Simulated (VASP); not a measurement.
Set up this calculation in VASP 6.6.1, as the native input.

- Task: single point
- Functional: PBE
- Potentials or basis: VASP PAW PBE potentials, release 64 (Si, N, Al)
- Cutoff: 520 eV
- k mesh: 1 × 1 × 1
- Occupations: fermi-dirac, width 0.01 eV
- Spin: collinear spin
- Starting moments: [0.01, 0.02, 0.0, 0.01, 0.0, 0.01, 0.02, 0.03, 0.0, 0.01, 0.0, 0.0, 0.0, 0.0, 0.0, 0.01, 0.01, 0.0, 0.0, 0.01, 0.0, 0.0, 0.02, 0.0, 0.0, 0.02, 0.01, 0.0, 0.07] μB
- Fixed moment: 1 μB
- Dipole correction: no
- Further INCAR settings: ALGO = Normal; EDIFF = 1e-06; NBANDS = 90

The structure of AlSi12N16 (a cell with a defect) lies in POSCAR:

```
AlSi12N16
1.0
    7.6633883300      0.0000000000      0.0000000000
   -3.8316941700      6.6366889800      0.0000000000
    0.0000000000      0.0000000000      5.8522780000
Si N Al
12 16 1
Direct
    0.2263857103      0.8254619158      0.3735393295
    0.4166296095      0.2415653355      0.1223908024
    0.8257070526      0.6035316725      0.1261153349
    0.1746953537      0.4070302237      0.3717388340
    0.5905742899      0.7685835535      0.3720441852
    0.7696141344      0.1772855416      0.1211222365
    0.2368073031      0.8226338490      0.8578292077
    0.4094818928      0.2345930335      0.6192697955
    0.8278380339      0.5962462625      0.6217141428
    0.1746131405      0.4035325458      0.8702759848
    0.5893023415      0.7670058090      0.8715264381
    0.7679662703      0.1736121737      0.6210203958
    0.3302848433      0.6690254754      0.3749227224
    0.6731236412      0.3393707324      0.1264328181
    0.9667456254      0.6735616229      0.3746940935
    0.2861836531      0.9687499323      0.1131306476
    0.6375789141      0.6775407155      0.1217606204
    0.3294267561      0.2974632390      0.3700193326
    0.0336736202      0.3392006175      0.1200219812
    0.7063019980      0.0334362512      0.3685747670
    0.3306733029      0.6627420711      0.8649430188
    0.6696199168      0.3357291575      0.6199030531
    0.9689687141      0.6731572044      0.8721496142
    0.2999948954      0.9720155667      0.6175740455
    0.6738131135      0.7089768730      0.6228176447
    0.3422635039      0.3078080058      0.8710011725
    0.0322467464      0.3215933437      0.6223328762
    0.6803006064      0.0314721694      0.8730449921
    0.0142695632     -0.0276026194     -0.0128081749
```

These files were run (other wordings do the same):

INCAR

```
PREC = Accurate
ENCUT = 520
EDIFF = 1E-6
ISMEAR = -1
SIGMA = 0.01
LREAL = F
LASPH = T
NELM = 200
ALGO = Normal
ISIF = 2
LWAVE = F
LCHARG = F
ISPIN = 2
MAGMOM = 0.01 0.02 0 0.01 0 0.01 0.02 0.03 0 0.01 0 0 0 0 0 0.01 0.01 0 0 0.01 0 0 0.02 0 0 0.02 0.01 0 0.07
LORBIT = 11
NUPDOWN = 1.0
GGA = PE
NBANDS = 90
GGA_COMPAT = F
```

KPOINTS

```
regular mesh
0
Gamma
  1 1 1
```

Potentials or basis: VASP PAW PBE potentials, release 64 (Si, N, Al).

The run is started by

```bash
$ cat potpaw_PBE.64/Si/POTCAR potpaw_PBE.64/N/POTCAR potpaw_PBE.64/Al/POTCAR > POTCAR
$ mpirun -np 1 vasp_gam > vasp.out
```

It gave:

| Property | Result |
| --- | --- |
| Pressure | 5.3 GPa |
| Largest force | 0.250 eV/Å |
| Net moment | 1.00 μB per cell |
| Site moments | Si +0.03, +0.00, +0.07, +0.01, +0.02 (each value once); N -0.00, +0.01, +0.02, +0.00, -0.01 (each value once); Al +0.07 μB |
| Valence electrons inside the program's atomic spheres | Si 1.63, 1.62, 1.61, 1.64 (each value once); N 3.95, 3.96, 3.89, 3.93, 3.94, 3.99, 3.92 (each value once); Al 0.85 |

Caveat: the k points lie up to 1.07 Å⁻¹ apart; the total moment is fixed, so each spin has its own Fermi level.

Run time: 2 min on 1 thread of Intel(R) Xeon(R) Platinum 8259CL CPU @ 2.50GHz (Skylake/Cascade Lake), with other jobs on the host, peak memory 0.54 GiB.
